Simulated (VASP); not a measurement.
# BRh12 in VASP: single point with LDA

Aim: the single point of BRh12 with LDA.

All numbers are computed with VASP 6.6.1; they aren't measurements. Logs are shortened: lines on timing, memory, paths and dates and some standing lists are left out, and cuts for length are marked.

## (1) The cell of the first run

The cell holds a slab with vacuum, 13 atoms: a = 5.374 Å, b = 5.374 Å, c = 17.388 Å, α = 90.00°, β = 90.00°, γ = 60.00°.

## (2) Single point, LDA

The input, INCAR:

```
PREC = Accurate
ENCUT = 520
EDIFF = 1E-6
ISMEAR = 0
SIGMA = 0.15
LREAL = False
LASPH = True
NELM = 80
ALGO = Normal
ISIF = 2
LWAVE = False
LCHARG = False
NBANDS = 104
```

The input, KPOINTS:

```
Automatic mesh
0
Gamma
  4 4 1
```

The input, POSCAR:

```
BRh12
1.0
    5.3740120000      0.0000000000      0.0000000000
    2.6870060000      4.6540310000      0.0000000000
    0.0000000000      0.0000000000     17.3878620000
Rh B
12 1
Direct
    0.1666666488      0.1666667025      0.0575113835
    0.6666666488      0.1666667025      0.0575113835
    0.1666667025      0.6666665950      0.0575113835
    0.6666667025      0.6666665950      0.0575113835
   -0.1595609912      0.3297036483      0.1778978347
    0.3389947945      0.3330863073      0.1790581844
   -0.1707528196      0.8353337139      0.1772450805
    0.3389950223      0.8277598495      0.1790698017
    0.0231594280     -0.0286925463      0.3006480038
    0.5056409787     -0.0029380982      0.3001363825
    0.0230766457      0.5053017481      0.3006398371
    0.5259715857      0.4868944792      0.3026475595
    0.9766707949      0.2615567021      0.3697929625
```

Potentials or basis: VASP PAW LDA potentials, release 64 (Rh_pv, B).

Started as:

```bash
$ cat potpaw_LDA.64/Rh_pv/POTCAR potpaw_LDA.64/B/POTCAR > POTCAR
$ mpirun -np 1 vasp_std > vasp.out
```

OUTCAR:

```text
PREC = Accurate
   ENCUT = 520
   EDIFF = 1E-6
   ISMEAR = 0
   LREAL = False
   LASPH = True
   NELM = 80
   ISIF = 2

 ion  position               nearest neighbor table
   1  0.167  0.167  0.058-   5 2.59   6 2.64   8 2.64   3 2.69   4 2.69   2 2.69   2 2.69   4 2.69
                             3 2.69
   2  0.667  0.167  0.058-   7 2.59   6 2.61   5 2.62   4 2.69   3 2.69   1 2.69   1 2.69   3 2.69
                             4 2.69
   3  0.167  0.667  0.058-   7 2.61   8 2.62   6 2.62   1 2.69   2 2.69   4 2.69   4 2.69   2 2.69
                             1 2.69
   4  0.667  0.667  0.058-   7 2.59   8 2.61   5 2.62   2 2.69   1 2.69   3 2.69   3 2.69   1 2.69
                             2 2.69
   5  0.840  0.330  0.178-   1 2.59   2 2.62   4 2.62  12 2.62   8 2.69   6 2.69   7 2.69   7 2.69
                             6 2.69   8 2.69  11 2.71   9 2.71
   6  0.339  0.333  0.179-  11 2.58   2 2.61   3 2.62  10 2.62   1 2.64   7 2.66   8 2.66  12 2.67
                             5 2.69   5 2.69   8 2.72   7 2.72
   7  0.829  0.835  0.177-   4 2.59   2 2.59   3 2.61  10 2.61   9 2.64  11 2.64   6 2.66   8 2.66
                             5 2.69   5 2.69   8 2.72   6 2.72
   8  0.339  0.828  0.179-   9 2.58   4 2.61  10 2.62   3 2.62   1 2.64   7 2.66   6 2.66  12 2.67
                             5 2.69   5 2.69   6 2.72   7 2.72
   9  0.023  0.971  0.301-  13 1.88  11 2.50   8 2.58   7 2.64  12 2.65  10 2.66   5 2.71  10 2.71
                            12 2.72  11 2.87
  10  0.506  0.997  0.300-   7 2.61   8 2.62   6 2.62   9 2.66  11 2.66  12 2.69  12 2.69  11 2.71
                             9 2.71  13 2.74
  11  0.023  0.505  0.301-  13 1.88   9 2.50   6 2.58   7 2.64  12 2.65  10 2.66   5 2.71  10 2.71
                            12 2.72   9 2.87
  12  0.526  0.487  0.303-  13 2.40   5 2.62   9 2.65  11 2.65   6 2.67   8 2.67  10 2.69  10 2.69
                            11 2.72   9 2.72
  13  0.977  0.262  0.370-  11 1.88   9 1.88  12 2.40  10 2.74

  LATTYP: Found a hexagonal cell.
 ALAT       =     5.3740120760
 C/A-ratio  =     3.2355457625

  Lattice vectors:

 A1 = (  -2.6870060000,  -4.6540310000,   0.0000000000)
 A2 = (   5.3740120000,   0.0000000000,   0.0000000000)
 A3 = (   0.0000000000,   0.0000000000,  17.3878620000)

Analysis of symmetry for initial positions (statically):
=====================================================================
 Subroutine PRICEL returns:
 Original cell was already a primitive cell.

 Routine SETGRP: Setting up the symmetry group for a
 hexagonal supercell.

 Subroutine GETGRP returns: Found  1 space group operations
 (whereof  1 operations were pure point group operations)
 out of a pool of 24 trial point group operations.

The static configuration has the point symmetry C_1 .

Analysis of symmetry for dynamics (positions and initial velocities):
=====================================================================
 Subroutine PRICEL returns:
 Original cell was already a primitive cell.

 Routine SETGRP: Setting up the symmetry group for a
 hexagonal supercell.

 Subroutine GETGRP returns: Found  1 space group operations
 (whereof  1 operations were pure point group operations)
 out of a pool of 24 trial point group operations.

The dynamic configuration has the point symmetry C_1 .

 Subroutine INISYM returns: Found  1 space group operations
 (whereof  1 operations are pure point group operations),
 and found     1 'primitive' translations

----------------------------------------------------------------------------------------

                                     Primitive cell

  volume of cell :     434.8847

  direct lattice vectors                    reciprocal lattice vectors
     5.374012000  0.000000000  0.000000000     0.186080716 -0.107433749  0.000000000
     2.687006000  4.654031000  0.000000000     0.000000000  0.214867499  0.000000000
     0.000000000  0.000000000 17.387862000     0.000000000  0.000000000  0.057511384

  length of vectors
     5.374012000  5.374012076 17.387862000     0.214867502  0.214867499  0.057511384

  position of ions in fractional coordinates (direct lattice)
[... 41 lines left out ...]
     0.046520179 -0.026858437  0.000000000     0.250000000  0.000000000  0.000000000
     0.000000000  0.053716875  0.000000000     0.000000000  0.250000000  0.000000000
     0.000000000  0.000000000  0.057511384     0.000000000  0.000000000  1.000000000

  Length of vectors
     0.053716875  0.053716875  0.057511384

  Shift w.r.t. Gamma in fractional coordinates (k-lattice)
     0.000000000  0.000000000  0.000000000

 Subroutine IBZKPT returns following result:
 ===========================================

 Found     10 irreducible k-points:

 Following reciprocal coordinates:
            Coordinates               Weight
  0.000000  0.000000  0.000000      1.000000
  0.250000  0.000000  0.000000      2.000000
  0.250000  0.250000  0.000000      2.000000
  0.000000  0.250000  0.000000      2.000000
  0.500000  0.000000  0.000000      1.000000
  0.500000  0.500000  0.000000      1.000000
  0.000000  0.500000  0.000000      1.000000
  0.500000  0.250000  0.000000      2.000000
  0.250000  0.500000  0.000000      2.000000
 -0.250000  0.250000  0.000000      2.000000
   k-points           NKPTS =     10   k-points in BZ     NKDIM =     10   number of bands    NBANDS=    104
   number of dos      NEDOS =    301   number of ions     NIONS =     13
   total plane-waves  NPLWV = 224000
   dimension x,y,z NGX =    40 NGY =   40 NGZ =  140
   dimension x,y,z NGXF=    80 NGYF=   80 NGZF=  280
   ions per type =              12   1
   NGX,Y,Z   is equivalent  to a cutoff of  12.37, 12.37, 13.39 a.u.
   NGXF,Y,Z  is equivalent  to a cutoff of  24.75, 24.75, 26.77 a.u.
 SYSTEM =  unknown system
   PREC   = accura    normal or accurate (medium, high low for compatibility)
   ISTART =      0    job   : 0-new  1-cont  2-samecut
   ICHARG =      2    charge: 1-file 2-atom 10-const
   ISPIN  =      1    spin polarized calculation?
   LNONCOLLINEAR =      F non collinear calculations
   LSORBIT =      F    spin-orbit coupling
   LASPH  =      T    aspherical Exc in radial PAW
   ENCUT  =  520.0 eV  38.22 Ry    6.18 a.u.   9.99  9.99 32.33*2*pi/ulx,y,z
   NELM   =     80;   NELMIN=  2; NELMDL= -5     # of ELM steps
   EDIFF  = 0.1E-05   stopping-criterion for ELM
   LREAL  =      F    real-space projection
   EDIFFG = 0.1E-04   stopping-criterion for IOM
   NSW    =      0    number of steps for IOM
   IBRION =     -1    ionic relax: 0-MD 1-quasi-New 2-CG
   NFREE  =      0    steps in history (QN), initial steepest desc. (CG)
   ISIF   =      2    stress and relaxation
   ISYM   =      2    0-nonsym 1-usesym 2-fastsym
   POTIM  = 0.5000    time-step for ionic-motion
   TEBEG  =    0.0;   TEEND  =   0.0 temperature during run
   PSTRESS=    0.0 pullay stress
   NELECT =     183.0000    total number of electrons
   NUPDOWN=      -1.0000    fix difference up-down
   EMIN   =  10.00;   EMAX   =-10.00  energy-range for DOS
   EFERMI =   0.00;   METHOD = LEGACY
   ISMEAR =     0;   SIGMA  =   0.15  broadening in eV -4-tet -1-fermi 0-gaus
   EFERMI_NEDOS =   21; number of points for ismear=-14 and -15
   IALGO  =     38    algorithm
   IMIX   =      4    mixing-type and parameters
     AMIX     =   0.40;   BMIX     =  1.00
     AMIX_MAG =   1.60;   BMIX_MAG =  1.00
  volume/ion in A,a.u.               =      33.45       225.75
  Fermi-wavevector in a.u.,A,eV,Ry     =   1.226781  2.318281 20.476666  1.504992
  Thomas-Fermi vector in A             =   2.361769
   LORBIT       =      0    0 simple, 1 ext, 2 COOP (PROOUT), +10 PAW based schemes
   GGA     = CA    functional components
   LHFCALC =     F    Hartree Fock is set to
   AEXX    =    0.0000 exact exchange contribution
   IVDW    =     0    specifies the selected vdW correction
   LEPSILON=     F    determine dielectric tensor
   LRPA    =     F    only Hartree local field effects (RPA)
 non-spin polarized calculation
 Gauss-broadening in eV      SIGMA  =   0.15
  energy-cutoff  :      520.00
  volume of cell :      434.88
 maximum number of plane-waves:     11750
   NGX = 19   NGY = 19   NGZ = 65

 number of electron     182.9999984 magnetization

 Free energy of the ion-electron system (eV)
  ---------------------------------------------------
  ext. energy  EPLUGINS =         0.00000000
  ---------------------------------------------------
  free energy    TOTEN  =      -103.21010164 eV

  energy without entropy =     -102.96766936  energy(sigma->0) =     -103.08888550

 E-fermi :   1.2462     XC(G=0):  -6.6888

 val. band max:        1.2247688166   @ k =  -0.2500   0.2500   0.0000
 cond. band min:       1.2486051723   @ k =   0.2500   0.5000   0.0000
 fundamental gap:      0.0238363557
 Fermi energy:         1.2461752560

 k-point     1 :       0.0000    0.0000    0.0000
  band No.  band energies     occupation
      1     -45.8581      2.00000
      2     -45.7209      2.00000
      3     -45.7155      2.00000
      4     -45.6877      2.00000
      5     -45.6711      2.00000
      6     -45.6266      2.00000
[... 1049 lines left out ...]
    102       2.3152      0.00000
    103       2.6541      0.00000
 [bands above 103 left out]

------------------------ aborting loop because EDIFF is reached ----------------------------------------

  FORCE on cell =-STRESS in cart. coord.  units (eV):
  Direction    XX          YY          ZZ          XY          YZ          ZX
  --------------------------------------------------------------------------------------
  -------------------------------------------------------------------------------------
  Total      -12.7837090    -10.3416962      0.4641446      2.1214112      0.9474236     -1.6230945
  in kB      -47.0970138    -38.1002889      1.7099753      7.8155824      3.4904443     -5.9797126
  external PRESSURE =     -27.8291091 kB  Pullay stress =       0.0000000 kB

 VOLUME and BASIS-vectors are now :
 -----------------------------------------------------------------------------
  energy-cutoff  :      520.00
  volume of cell :      434.88
      direct lattice vectors                 reciprocal lattice vectors
     5.374012000  0.000000000  0.000000000     0.186080716 -0.107433749  0.000000000
     2.687006000  4.654031000  0.000000000     0.000000000  0.214867499  0.000000000
     0.000000000  0.000000000 17.387862000     0.000000000  0.000000000  0.057511384

 POSITION                                       TOTAL-FORCE (eV/Angst)
 -----------------------------------------------------------------------------------
      1.34350      0.77567      1.00000        -0.019725      0.010074      0.076853
      4.03051      0.77567      1.00000         0.137331      0.135702     -0.148097
      2.68701      3.10269      1.00000         0.058618     -0.034596      0.084503
      5.37401      3.10269      1.00000        -0.049805     -0.188025     -0.147228
      5.40244      1.53445      3.09326         0.032714     -0.017952      0.022026
      2.71677      1.55019      3.11344         0.032491     -0.013060      0.003822
      6.70093      3.88767      3.08191         0.046264     -0.027877      0.020756
      4.04596      3.85242      3.11364         0.029307     -0.020824      0.001289
      2.73437      4.52050      5.22763         0.077626     -0.124744     -0.043936
      5.39643      4.64036      5.21873         0.084589     -0.047746     -0.036405
      1.48176      2.35169      5.22748         0.152198     -0.003866     -0.045316
      4.13487      2.26602      5.26239         0.075804     -0.044453      0.124004
      5.95144      1.21729      6.42991        -0.657413      0.377368      0.087729
 -----------------------------------------------------------------------------------
    total drift:                               -0.000104      0.000069      0.001956

  FREE ENERGIE OF THE ION-ELECTRON SYSTEM (eV)
  ---------------------------------------------------
  free  energy   TOTEN  =      -103.2101016422 eV

  energy  without entropy=     -102.9676693600  energy(sigma->0) =     -103.08888550
```

Wall time 43 min (1 thread of Intel Xeon 8259CL, shared host); peak memory 0.58 GiB.

What came out:

```
Free energy            : -103.2101 eV
Largest force          : 0.763 eV/Å
Band gap on the k mesh : zero (an odd number of electrons rules out a gap without spin polarisation)
```

Forces in eV/Å, atoms in the order of the input:
```
Rh  -0.020  0.010  0.077
Rh   0.137  0.136 -0.148
Rh   0.059 -0.035  0.085
Rh  -0.050 -0.188 -0.147
Rh   0.033 -0.018  0.022
Rh   0.032 -0.013  0.004
Rh   0.046 -0.028  0.021
Rh   0.029 -0.021  0.001
Rh   0.078 -0.125 -0.044
Rh   0.085 -0.048 -0.036
Rh   0.152 -0.004 -0.045
Rh   0.076 -0.044  0.124
B   -0.657  0.377  0.088
```

Caveat: there is no dipole correction, which matters where the two faces differ.

The gap in the log of VASP goes by the Fermi energy; the results here count the filled bands.